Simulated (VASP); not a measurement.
A run of VASP 6.6.1 is set up as follows.

INCAR

```
SYSTEM = Ta3Se
PREC     = Accurate       ! precision mode
ENCUT    = 500            ! plane-wave cutoff, eV
EDIFF    = 1E-6           ! SCF threshold, eV
ISMEAR   = 0              ! smearing method
SIGMA    = 0.1            ! smearing width, eV
LREAL    = .FALSE.        ! projectors in reciprocal space
LASPH    = .TRUE.         ! aspherical terms in the spheres
NELM     = 120            ! most SCF steps
ALGO     = Normal         ! electronic algorithm
ISIF     = 2              ! what is computed and relaxed
LWAVE    = .FALSE.        ! write WAVECAR
LCHARG   = .FALSE.        ! write CHGCAR
GGA      = PE             ! functional
NBANDS   = 28             ! bands
GGA_COMPAT= .FALSE.
```

File KPOINTS:

```
regular mesh
0
G
  10 10 10
  0 0 0
```

POSCAR

```
Ta3Se
1.0
    4.1514501147      0.0000000000      0.0000000000
    0.0000000000      4.1514501147      0.0000000000
    0.0000000000      0.0000000000      4.1514501147
Ta Se
3 1
Direct
    0.0000000000      0.5000000000      0.5000000000
    0.5000000000      0.0000000000      0.5000000000
    0.5000000000      0.5000000000      0.0000000000
    0.0000000000      0.0000000000      0.0000000000
```

Potentials or basis: VASP PAW PBE potentials, release 64 (Ta_pv, Se).

The run is started by

```console
$ cat potpaw_PBE.64/Ta_pv/POTCAR potpaw_PBE.64/Se/POTCAR > POTCAR
$ mpirun -np 1 vasp_std > vasp.out
```

**Question.** What does it give for the pressure?

**Answer.** 0.1 GPa.

**Question.** What does it give for the band gap on the k mesh?

**Answer.** Zero (an odd number of electrons rules out a gap without spin polarisation).

Caveat: spin-orbit coupling is left out, which moves the levels of the heavy elements.

The PBE single point behind this (4 atoms in its input) took 62 s on one MPI rank of Intel Xeon (Emerald Rapids). The host was shared with other jobs.
